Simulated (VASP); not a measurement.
Wanted: the native input for a VASP 6.6.1 run.

```yaml
Task: G0W0 quasiparticle levels
Functional: r2SCAN
Potentials_or_basis: VASP PAW PBE potentials, release 64 (Mg_GW, Se_GW)
Cutoff: 500 eV
k_mesh: 6 × 6 × 2
Occupations: gaussian, width 0.01 eV
Spin: no spin polarisation
Dipole_correction: no
GW_scheme: G0W0
GW_iterations: 1
Cutoff_of_the_response_function: 60
Frequency_points: 48
Empty_bands: 139
Further_INCAR_settings: ALGO = EVGW0; EDIFF = 1e-08; NBANDS = 147
```

Crystal: MgSe.

```
Mg Se
1.0
     4.22281    0.00000    0.00000
    -2.11140    3.65706    0.00000
     0.00000    0.00000    6.81216
Mg Se
2 2
Direct
  0.33333 0.66667 0.99809
  0.66667 0.33333 0.49809
  0.33333 0.66667 0.37691
  0.66667 0.33333 0.87691
```

One way to write it, as run:

POSCAR

```
MgSe
1.0
    4.2228066807      0.0000000000      0.0000000000
   -2.1114033403      3.6570578608      0.0000000000
    0.0000000000      0.0000000000      6.8121621400
Mg Se
2 2
Direct
    0.3333333333      0.6666666667     -0.0019100014
    0.6666666667      0.3333333333      0.4980899986
    0.3333333333      0.6666666667      0.3769100014
    0.6666666667      0.3333333333      0.8769100014
```

INCAR.step1

```
PREC     = Accurate       # precision mode
ENCUT    = 500            # plane-wave cutoff, eV
EDIFF    = 1E-8           # SCF threshold, eV
ISMEAR   = 0              # smearing method
SIGMA    = 0.01           # smearing width, eV
LREAL    = F              # projectors in reciprocal space
LASPH    = T              # aspherical terms in the spheres
NELM     = 60             # most SCF steps
ALGO     = Normal         # electronic algorithm
LWAVE    = T              # write WAVECAR
LCHARG   = F              # write CHGCAR
METAGGA  = R2SCAN         # meta-GGA
LMIXTAU  = T
```

INCAR.step2

```
PREC     = Accurate       # precision mode
ENCUT    = 500            # plane-wave cutoff, eV
EDIFF    = 1E-8           # SCF threshold, eV
ISMEAR   = 0              # smearing method
SIGMA    = 0.01           # smearing width, eV
LREAL    = F              # projectors in reciprocal space
LASPH    = T              # aspherical terms in the spheres
NELM     = 1              # most SCF steps
ALGO     = Exact          # electronic algorithm
LWAVE    = T              # write WAVECAR
LCHARG   = F              # write CHGCAR
METAGGA  = R2SCAN         # meta-GGA
LMIXTAU  = T            
NBANDS   = 147            # bands
LOPTICS  = T              # frequency-dependent dielectric function
ISTART   = 1
```

INCAR.step3

```
PREC     = Accurate       # precision mode
ENCUT    = 500            # plane-wave cutoff, eV
EDIFF    = 1E-8           # SCF threshold, eV
ISMEAR   = 0              # smearing method
SIGMA    = 0.01           # smearing width, eV
LREAL    = F              # projectors in reciprocal space
LASPH    = T              # aspherical terms in the spheres
ALGO     = EVGW0          # electronic algorithm
LWAVE    = F              # write WAVECAR
LCHARG   = F              # write CHGCAR
METAGGA  = R2SCAN         # meta-GGA
LMIXTAU  = T            
NELMGW   = 1            
NBANDS   = 147            # bands
ENCUTGW  = 60.0           # cutoff of the response function
NOMEGA   = 48             # frequency points
PRECFOCK = Fast         
ISTART   = 1            
NBANDSGW = 16
```

KPOINTS

```
Automatic mesh
0
Gamma
  6 6 2
```

Potentials or basis: VASP PAW PBE potentials, release 64 (Mg_GW, Se_GW).

Run with:

```sh
$ cat potpaw_PBE.64/Mg_GW/POTCAR potpaw_PBE.64/Se_GW/POTCAR > POTCAR
$ cp INCAR.step1 INCAR
$ mpirun -np 1 vasp_std > vasp.out
$ cp INCAR.step2 INCAR
$ mpirun -np 1 vasp_std > vasp.out
$ cp INCAR.step3 INCAR
$ mpirun -np 1 vasp_std > vasp.out
```

It gave:

- Quasiparticle gap: 4.26 eV
- Least direct quasiparticle gap: 4.26 eV
- Band gap of the starting levels on the mesh: 3.33 eV
- Least direct gap of the starting levels on the mesh: 3.33 eV

Caveat: the k points lie up to 0.46 Å⁻¹ apart; bands, screening cutoff and mesh are small and nothing is extrapolated, so the quasiparticle values aren't converged.

Wall time 32 min on 1 thread of Intel Xeon 8259CL, on a shared host, peak memory 2.3 GiB.
